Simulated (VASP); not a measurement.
# In2SbAs (Cm) in VASP: single point with PBEsol

Aim: the single point of In2SbAs with PBEsol.

All numbers are computed with VASP 6.6.1; they aren't measurements. Logs are shortened: lines on timing, memory, paths and dates and some standing lists are left out, and cuts for length are marked.

## 1. The cell of the first run

Symmetry: Cm, No. 8, monoclinic system. The conventional cell has a = 14.939 Å, b = 4.504 Å, c = 7.802 Å, α = 90.00°, β = 100.02°, γ = 90.00°. In (site symmetry m) has 2 As at 2.76 Å and 2 Sb at 2.76 Å within 3.6 Å. Within 3.6 Å of In (site symmetry m) lie 1 As at 2.76 Å and 3 Sb at 2.76 Å. In (site symmetry m) has 2 Sb at 2.76 Å and 2 As at 2.76 Å within 3.6 Å. In (site symmetry m) has 3 As at 2.76 Å and 1 Sb at 2.76 Å within 3.6 Å. Sb (site symmetry m) has 4 In at 2.76 Å within 3.6 Å. Within 3.6 Å of Sb (site symmetry m) lie 4 In at 2.76 Å. Within 3.6 Å of As (site symmetry m) lie 4 In at 2.76 Å. Within 3.6 Å of As (site symmetry m) lie 4 In at 2.76 Å.

## 2. Single point, PBEsol

INCAR reads:

```
  PREC = Accurate
  ENCUT = 500
  EDIFF = 1E-6
  ISMEAR = 0
  SIGMA = 0.1
  LREAL = F
  LASPH = T
  NELM = 120
  ALGO = Normal
  ISIF = 2
  LWAVE = F
  LCHARG = F
  GGA = PS
  NBANDS = 86
  GGA_COMPAT = F
```

KPOINTS reads:

```
regular mesh
0
Gamma
  4 4 2
```

POSCAR reads:

```
In2SbAs
1.0
   -3.1850861800     -6.3701723700     -3.1850861800
   -6.3701723700      3.1850861800      3.1850861800
    0.0000000000      6.3701723700     -6.3701723700
In Sb As
8 4 4
Direct
    0.6250000000      0.4375000000      0.6562500000
    0.1250000000      0.1875000000      0.7812500000
    0.6250000000      0.4375000000      0.1562500000
    0.1250000000      0.1875000000      0.2812500000
    0.6250000000      0.9375000000      0.9062500000
    0.6250000000      0.9375000000      0.4062500000
    0.1250000000      0.6875000000      0.5312500000
    0.1250000000      0.6875000000      0.0312500000
    0.5000000000      0.2500000000      0.8750000000
    0.5000000000      0.2500000000      0.3750000000
    0.0000000000      0.0000000000      0.5000000000
    0.0000000000      0.0000000000      0.0000000000
    0.5000000000      0.7500000000      0.6250000000
    0.0000000000      0.5000000000      0.7500000000
    0.5000000000      0.7500000000      0.1250000000
    0.0000000000      0.5000000000      0.2500000000
```

Potentials or basis: VASP PAW PBE potentials, release 64 (In_d, Sb, As).

Run with:

```sh
$ cat potpaw_PBE.64/In_d/POTCAR potpaw_PBE.64/Sb/POTCAR potpaw_PBE.64/As/POTCAR > POTCAR
$ mpirun -np 1 vasp_std > vasp.out
```

OUTCAR:

```text
PREC = Accurate
   ENCUT = 500
   EDIFF = 1E-6
   ISMEAR = 0
   LREAL = F
   LASPH = T
   NELM = 120
   ISIF = 2
   GGA = PS

 ion  position               nearest neighbor table
   1  0.625  0.438  0.656-  13 2.76  14 2.76  10 2.76   9 2.76
   2  0.125  0.188  0.781-  14 2.76   9 2.76  11 2.76  12 2.76
   3  0.625  0.438  0.156-  15 2.76  16 2.76   9 2.76  10 2.76
   4  0.125  0.188  0.281-  16 2.76  10 2.76  12 2.76  11 2.76
   5  0.625  0.938  0.906-   9 2.76  12 2.76  13 2.76  15 2.76
   6  0.625  0.938  0.406-  10 2.76  11 2.76  15 2.76  13 2.76
[... 8 lines left out ...]
  15  0.500  0.750  0.125-   3 2.76   8 2.76   6 2.76   5 2.76
  16  0.000  0.500  0.250-   4 2.76   3 2.76   7 2.76   8 2.76

  LATTYP: Found a triclinic cell.
 ALAT       =     9.0087841603
 B/A-ratio  =     2.1794494709
 C/A-ratio  =     2.4999999992
 COS(alpha) =     0.0229415743
 COS(beta)  =     0.6000000005
 COS(gamma) =     0.8029550687

  Lattice vectors:

 A1 = (   0.0000000000,  -6.3701723700,   6.3701723700)
 A2 = (  -3.1850861900,  -3.1850861900,  19.1105171000)
 A3 = (   0.0000000100, -22.2956032900,  -3.1850861700)

Analysis of symmetry for initial positions (statically):
=====================================================================
 Subroutine PRICEL returns following result:

  LATTYP: Found a base centered monoclinic cell.
 ALAT       =    14.9393784279
 B/A-ratio  =     0.3015113448
 C/A-ratio  =     0.5222329680
 COS(beta)  =    -0.1740776556

  Lattice vectors:

 A1 = (  -3.1850861800,  -3.1850861850,  -6.3701723650)
 A2 = (  -3.1850861800,  -6.3701723700,  -3.1850861800)
 A3 = (  -6.3701723700,   3.1850861800,   3.1850861800)

   2 primitive cells build up your supercell.

 Routine SETGRP: Setting up the symmetry group for a
 triclinic supercell.

 Subroutine GETGRP returns: Found  1 space group operations
 (whereof  1 operations were pure point group operations)
 out of a pool of  2 trial point group operations.

The static configuration has the point symmetry C_1 .

Analysis of symmetry for dynamics (positions and initial velocities):
=====================================================================
 Subroutine PRICEL returns following result:

  LATTYP: Found a base centered monoclinic cell.
 ALAT       =    14.9393784279
[... 146 lines left out ...]
   LREAL  =      F    real-space projection
   EDIFFG = 0.1E-04   stopping-criterion for IOM
   NSW    =      0    number of steps for IOM
   IBRION =     -1    ionic relax: 0-MD 1-quasi-New 2-CG
   NFREE  =      0    steps in history (QN), initial steepest desc. (CG)
   ISIF   =      2    stress and relaxation
   ISYM   =      2    0-nonsym 1-usesym 2-fastsym
   POTIM  = 0.5000    time-step for ionic-motion
   TEBEG  =    0.0;   TEEND  =   0.0 temperature during run
   PSTRESS=    0.0 pullay stress
   NELECT =     144.0000    total number of electrons
   NUPDOWN=      -1.0000    fix difference up-down
   EMIN   =  10.00;   EMAX   =-10.00  energy-range for DOS
   EFERMI =   0.00;   METHOD = LEGACY
   ISMEAR =     0;   SIGMA  =   0.10  broadening in eV -4-tet -1-fermi 0-gaus
   EFERMI_NEDOS =   21; number of points for ismear=-14 and -15
   IALGO  =     38    algorithm
   IMIX   =      4    mixing-type and parameters
     AMIX     =   0.40;   BMIX     =  1.00
     AMIX_MAG =   1.60;   BMIX_MAG =  1.00
  volume/ion in A,a.u.               =      32.31       218.05
  Fermi-wavevector in a.u.,A,eV,Ry     =   1.069140  2.020381 15.552273  1.143060
  Thomas-Fermi vector in A             =   2.204810
   LORBIT       =      0    0 simple, 1 ext, 2 COOP (PROOUT), +10 PAW based schemes
   GGA     = PS    functional components
   LHFCALC =     F    Hartree Fock is set to
   AEXX    =    0.0000 exact exchange contribution
   IVDW    =     0    specifies the selected vdW correction
   LEPSILON=     F    determine dielectric tensor
   LRPA    =     F    only Hartree local field effects (RPA)
 non-spin polarized calculation
 Gauss-broadening in eV      SIGMA  =   0.10
  energy-cutoff  :      500.00
  volume of cell :      516.99
 maximum number of plane-waves:     13180
 NGX is ok and might be reduce to    60
   NGX = 29   NGY = 29   NGZ = 33

 number of electron     144.0000009 magnetization

 Free energy of the ion-electron system (eV)
  ---------------------------------------------------
  ext. energy  EPLUGINS =         0.00000000
  ---------------------------------------------------
  free energy    TOTEN  =       -63.74898256 eV

  energy without entropy =      -63.74398244  energy(sigma->0) =      -63.74648250

 E-fermi :   4.2530     XC(G=0):  -8.8521

 val. band max:        4.2325695812   @ k =   0.0000   0.0000   0.0000
 cond. band min:       4.5769492833   @ k =   0.5000   0.0000   0.0000
 fundamental gap:      0.3443797021
 Fermi energy:         4.2529843388

 k-point     1 :       0.0000    0.0000    0.0000
  band No.  band energies     occupation
      1     -10.3008      2.00000
      2     -10.2917      2.00000
      3     -10.2789      2.00000
      4     -10.2447      2.00000
      5     -10.2206      2.00000
      6     -10.2134      2.00000
[... 1729 lines left out ...]
     83       7.0301      0.00000
     84       7.0301      0.00000
 [bands above 84 left out]

------------------------ aborting loop because EDIFF is reached ----------------------------------------

  FORCE on cell =-STRESS in cart. coord.  units (eV):
  Direction    XX          YY          ZZ          XY          YZ          ZX
  --------------------------------------------------------------------------------------
  -------------------------------------------------------------------------------------
  Total       -3.7924311     -2.4937881     -2.4937418      0.0032740     -0.7556358      0.0032607
  in kB      -11.7528918     -7.7283464     -7.7282030      0.0101463     -2.3417448      0.0101050
  external PRESSURE =      -9.0698137 kB  Pullay stress =       0.0000000 kB

 VOLUME and BASIS-vectors are now :
 -----------------------------------------------------------------------------
  energy-cutoff  :      500.00
  volume of cell :      516.99
      direct lattice vectors                 reciprocal lattice vectors
    -3.185086180 -6.370172370 -3.185086180    -0.078490812 -0.078490812 -0.078490812
    -6.370172370  3.185086180  3.185086180    -0.117736218  0.039245406  0.039245406
     0.000000000  6.370172370 -6.370172370    -0.019622703  0.058868109 -0.098113515

 POSITION                                       TOTAL-FORCE (eV/Angst)
 -----------------------------------------------------------------------------------
     -4.77763      1.59254     -4.77763        -1.022454      0.002680      0.002589
     -1.59254      4.77763     -4.77763        -0.511721      0.519292      0.519299
     -4.77763     -1.59254     -1.59254        -1.022454      0.002680      0.002589
     -1.59254      1.59254     -1.59254        -0.511721      0.519292      0.519299
     -7.96272      4.77763     -4.77763         1.028999     -0.006220     -0.006303
     -7.96272      1.59254     -1.59254         1.028999     -0.006220     -0.006303
[... 8 lines left out ...]
     -6.37017     -0.00000     -0.00000         0.050649     -0.019303     -0.019264
     -3.18509      3.18509     -0.00000         0.005593     -0.016251     -0.016210
 -----------------------------------------------------------------------------------
    total drift:                                0.000163      0.000136     -0.000498

  FREE ENERGIE OF THE ION-ELECTRON SYSTEM (eV)
  ---------------------------------------------------
  free  energy   TOTEN  =       -63.7489825616 eV

  energy  without entropy=      -63.7439824364  energy(sigma->0) =      -63.74648250
```

It took 38 min on 1 thread of Intel Xeon 8259CL, shared host; peak memory 0.94 GiB.

What came out:

```yaml
Free_energy: -63.7490 eV
Pressure: -0.9 GPa
Largest_force: 1.029 eV/Å
```

Forces in eV/Å, atoms in the order of the input:
```
In  -1.022  0.003  0.003
In  -0.512  0.519  0.519
In  -1.022  0.003  0.003
In  -0.512  0.519  0.519
In   1.029 -0.006 -0.006
In   1.029 -0.006 -0.006
In   0.516 -0.529 -0.529
In   0.516 -0.529 -0.529
Sb  -0.067  0.026  0.026
Sb  -0.067  0.026  0.026
Sb   0.000  0.023  0.023
Sb   0.000  0.023  0.023
As   0.051 -0.019 -0.019
As   0.006 -0.016 -0.016
As   0.051 -0.019 -0.019
As   0.006 -0.016 -0.016
```

Stress tensor (GPa, compression positive):
```
-1.18  0.00  0.00
 0.00 -0.77 -0.23
 0.00 -0.23 -0.77
```

Levels at points of the mesh, in eV from the Fermi level:
| k point | band 69 | band 70 | band 71 | band 72 | band 73 | band 74 | band 75 | band 76 |
| --- | --- | --- | --- | --- | --- | --- | --- | --- |
| (0.00, 0.00, 0.00) | -0.96 | -0.56 | -0.04 | -0.03 | -0.02 | 0.50 | 1.89 | 1.92 |
| (0.50, 0.00, 0.00) | -0.58 | -0.57 | -0.57 | -0.55 | 0.32 | 0.76 | 1.06 | 1.46 |
| (0.00, 0.50, 0.00) | -0.96 | -0.96 | -0.94 | -0.88 | 0.49 | 1.30 | 1.55 | 1.71 |
| (0.50, 0.50, 0.00) | -0.96 | -0.96 | -0.66 | -0.55 | 0.49 | 1.30 | 1.44 | 1.55 |
| (0.00, 0.00, 0.50) | -1.03 | -1.03 | -0.48 | -0.48 | 1.50 | 1.50 | 2.11 | 2.11 |
| (0.50, 0.00, 0.50) | -1.24 | -1.24 | -0.95 | -0.95 | 1.86 | 1.86 | 1.90 | 1.90 |
| (0.00, 0.50, 0.50) | -0.84 | -0.84 | -0.74 | -0.74 | 1.43 | 1.43 | 1.97 | 1.97 |
| (0.50, 0.50, 0.50) | -1.41 | -1.41 | -1.25 | -1.25 | 1.86 | 1.86 | 1.91 | 1.91 |

Caveat: the k points lie up to 0.36 Å⁻¹ apart; the PAW data sets were made with another functional, which shifts forces and pressure a little; spin-orbit coupling is left out, which moves the levels of the heavy elements.
